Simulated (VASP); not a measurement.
**CuO: single point with PBE**

Crystal: CuO.

```
CELL_PARAMETERS angstrom
2.08747 -2.08223 0.04426
2.08747 2.08223 0.04426
-0.11399 0.00000 5.14997
ATOMIC_POSITIONS crystal
Cu 0.50000 0.00000 0.50000
Cu 0.00000 0.50000 0.00000
O 0.50025 0.49975 0.25000
O 0.49975 0.50025 0.75000
```

| Property | Result |
| --- | --- |
| Program | VASP 6.6.1 |
| Task | single point |
| Functional | PBE |
| Potentials or basis | VASP PAW PBE potentials, release 64 (Cu, O) |
| Cutoff | 520 eV |
| k mesh | 14 × 14 × 8 |
| Occupations | gaussian, width 0.1 eV |
| Spin | no spin polarisation |

```json
{"Pressure": "0.7 GPa", "Band gap on the k mesh": "zero (bands 17 and 18 overlap by 1.18 eV)"}
```

Stress tensor (GPa, compression positive):
```
0.55 0.00 0.00
0.00 0.58 0.00
0.00 0.00 0.96
```

Levels at points of the mesh, in eV from the Fermi level:
```csv
k point,band 14,band 15,band 16,band 17,band 18,band 19,band 20,band 21
"(0.00, 0.00, 0.00)",-2.37,-2.28,-1.90,0.65,0.66,1.38,6.08,7.25
"(0.50, 0.00, 0.00)",-1.88,-1.58,-1.50,0.20,0.45,3.74,5.81,6.41
"(0.50, 0.50, 0.00)",-2.35,-1.62,-1.21,-1.21,1.10,2.16,7.20,9.75
"(0.00, 0.00, 0.50)",-2.26,-1.55,-1.55,0.10,0.10,3.44,3.44,11.60
"(0.50, 0.00, 0.50)",-2.34,-2.02,-1.83,-0.19,0.66,4.33,5.83,8.25
"(0.50, 0.50, 0.50)",-1.90,-1.43,-1.43,-0.53,-0.53,4.01,4.01,10.36
```

Run time: 2.4 min on 1 thread of Intel(R) Xeon(R) 6975P-C (Granite Rapids), on a shared host, peak memory 0.48 GiB.

Caveat: semilocal functionals often make such compounds metallic where correlation or magnetic order opens a gap, which also shifts bond lengths. With open d or f shells a metallic result of PBE can be an artefact of self-interaction; +U or a hybrid may open a gap.
